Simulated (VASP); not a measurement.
Al2O3, 5 atoms in the cell. The structure is trigonal, space group R3m (No. 160). The conventional cell has a = 2.963 Å, b = 2.963 Å, c = 18.013 Å, α = 90.00°, β = 90.00°, γ = 120.00°. Within 2.6 Å of Al (site symmetry 3m) lie 6 O at 1.96 to 1.98 Å. Al (site symmetry 3m) has 5 O at 1.71 to 2.04 Å within 2.3 Å. Within 2.3 Å of O (site symmetry 3m) lie 3 Al at 1.71 Å. Within 2.7 Å of O (site symmetry 3m) lie 4 Al at 1.98 to 2.00 Å and 6 O at 2.60 to 2.66 Å. Within 2.7 Å of O (site symmetry 3m) lie 4 Al at 1.96 to 2.04 Å and 6 O at 2.60 to 2.64 Å. 

```yaml
Program: VASP 6.6.1
Task: single point
Functional: PBEsol
Potentials_or_basis: VASP PAW PBE potentials, release 64 (Al, O)
Cutoff: 600 eV
k_mesh: 9 × 9 × 9
Occupations: gaussian, width 0.05 eV
Spin: no spin polarisation
Dipole_correction: no
Further_INCAR_settings: ALGO = Normal; EDIFF = 1e-06; NBANDS = 20
```

Potentials or basis: VASP PAW PBE potentials, release 64 (Al, O).

Command:

```sh
$ cat potpaw_PBE.64/Al/POTCAR potpaw_PBE.64/O/POTCAR > POTCAR
$ mpirun -np 1 vasp_std > vasp.out
```

Hardware: 1 thread of Intel Xeon 8259CL (shared host).

**Question.** How long does it take, and how much memory?

**Answer.** Run time: 8.3 min on 1 thread of Intel Xeon 8259CL, on a shared host, peak memory 0.36 GiB. Counts: scf iterations 14, k points 85.
